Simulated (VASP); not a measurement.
A run of VASP 6.6.1 is set up as follows.

Contents of INCAR:

```
SYSTEM = Yb
ALGO = All ; EDIFF = 1E-6
ENCUT = 690 ; GGA = RE
GGA_COMPAT = .FALSE. ; ISEARCH = 1
ISIF = 2 ; ISMEAR = -1
KPAR = 4 ; LASPH = .TRUE.
LCHARG = .FALSE. ; LMAXMIX = 6
LREAL = .FALSE. ; LWAVE = .FALSE.
NBANDS = 56 ; NELM = 300
PREC = Accurate ; SIGMA = 0.1
```

File KPOINTS:

```
k-points
0
G
  11 11 3
  0 0 0
```

File POSCAR:

```
Yb
1.0
    3.9188674638      0.0000000000      0.0000000000
   -1.9594337319      3.3938387777      0.0000000000
    0.0000000000      0.0000000000     12.8349285300
Yb
4
Direct
    0.0000000000      0.0000000000      0.0000000000
    0.0000000000      0.0000000000      0.5000000000
    0.3333333333      0.6666666667      0.2500000000
    0.6666666667      0.3333333333      0.7500000000
```

Potentials or basis: VASP PAW PBE potentials, release 64 (Yb).

Run with:

```bash
$ cat potpaw_PBE.64/Yb/POTCAR > POTCAR
$ mpirun -np 4 vasp_std > vasp.out
```

Q: What does it give for the band gap on the k mesh?

A: Zero (bands 48 and 49 overlap by 0.13 eV).

Q: Predict the pressure.

A: -1.8 GPa.

Stress tensor (GPa, compression positive):
```
-1.79  0.00  0.00
 0.00 -1.79  0.00
 0.00  0.00 -1.71
```

Caveat: the PAW data sets were made with another functional, which shifts forces and pressure a little; spin-orbit coupling is left out, which moves the levels of the heavy elements. Spin polarisation is off, so any magnetic state and its effect on volume and gap are missing.

Time and hardware: the revPBE single point behind this (4 atoms in its input) took 26 min of wall time on 4 MPI ranks of Intel Xeon Platinum 8488C (Sapphire Rapids). The host was shared with other jobs.
